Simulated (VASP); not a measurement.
Fe: single point with PBE

The system is Fe.

```xyz
1
Lattice="0.0000 1.8202 1.8202 1.8202 0.0000 1.8202 1.8202 1.8202 0.0000" Properties=species:S:1:pos:R:3 pbc="T T T"
Fe    0.0000    0.0000    0.0000
```

This isn't the form of Fe at room conditions, which is bcc.

```
Program                : VASP 6.6.1
Task                   : single point
Functional             : PBE
Potentials or basis    : VASP PAW PBE potentials, release 64 (Fe)
Cutoff                 : 520 eV
k mesh                 : 20 × 20 × 20
Occupations            : gaussian, width 0.05 eV
Spin                   : collinear spin, ferromagnetic start
Starting moments       : [2.92] μB
Dipole correction      : no
Further INCAR settings : ALGO = Fast; EDIFF = 1e-07; NBANDS = 14
```

* Pressure: -0.2 GPa
* Net moment: 2.61 μB per cell
* Site moments: Fe +2.60 μB
* Valence electrons inside the program's atomic spheres: Fe 7.15

Levels at points of the mesh, in eV from the Fermi level:
Spin up:
```tsv
k point	band 2	band 3	band 4	band 5	band 6	band 7	band 8	band 9
(0.00, 0.00, 0.00)	-2.46	-2.46	-2.46	-1.49	-1.49	21.74	25.75	25.75
(0.50, 0.00, 0.00)	-2.62	-2.62	-0.57	-0.57	-0.16	5.94	20.38	23.40
(0.50, 0.50, 0.00)	-4.34	-0.72	-0.29	-0.29	2.45	9.16	14.00	14.00
```
Spin down:
```
           k point  band 1  band 2  band 3  band 4  band 5  band 6  band 7  band 8
(0.00, 0.00, 0.00)   -8.12   -0.08   -0.08   -0.08    1.52    1.52   21.36   26.14
(0.50, 0.00, 0.00)   -3.44   -0.05   -0.05   -0.02    2.30    2.30    7.62   20.02
(0.50, 0.50, 0.00)   -3.17   -2.43    2.42    2.44    2.44    2.69   10.70   14.48
```

Run time: 100 s on 1 thread of Intel(R) Xeon(R) Platinum 8488C (Sapphire Rapids), on a shared host, peak memory 0.18 GiB.
